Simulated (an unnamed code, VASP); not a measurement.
Rb: VASP beside the unnamed code

```
Rb
1.0
    -2.95451    2.95451    2.73085
     2.95451   -2.95451    2.73085
     2.95451    2.95451   -2.73085
Rb
1
Direct
  0.00000 0.00000 0.00000
```

Alike in both runs: functional PBE-based screened hybrid with a share of 0.25 of exact exchange and HFSCREEN = 0.3; k mesh 4 × 4 × 4; occupations fermi-dirac, width 0.05 eV; no spin polarisation.

```csv
,VASP,unnamed code
version,VASP 6.6.1,unnamed code
potentials or method,"VASP PAW PBE potentials, release 64 (Rb_sv)",PseudoDojo standard (PBE files)
plane-wave cutoff (eV),400,630
valence electrons in the cell,9,9
task,single point,atomic charges
```

|  | VASP | unnamed code | unnamed code less VASP |
| --- | --- | --- | --- |
| gap on the k mesh at the Fermi level (eV) | none | none | - |
| pressure (GPa) | 0.0 | 0.0 | +0.02 |
| traceless stress, the component that is largest in VASP (GPa) | -0.13 | -0.13 | +0.001 |

VASP's potentials were made for PBE, not for PBE-based screened hybrid. A gap of «none» marks a metal or a gap that the smearing closes.

The k mesh is coarse, so the values compare programs but aren't converged.

Time and hardware:

- unnamed code: 56 s of wall time on 1 thread of an Intel Xeon Platinum 8175M (Skylake/Cascade Lake), started by `dft run input.yaml --threads 1 --pin off --max-ram 2560MiB --backend cpu --events-out ev --progress --plain --runs-dir out`.

Each run was timed once on a host shared with other jobs, which can slow it. A time includes anything else that the run computed. The unnamed code was a development build. These times show the scale of the cost.
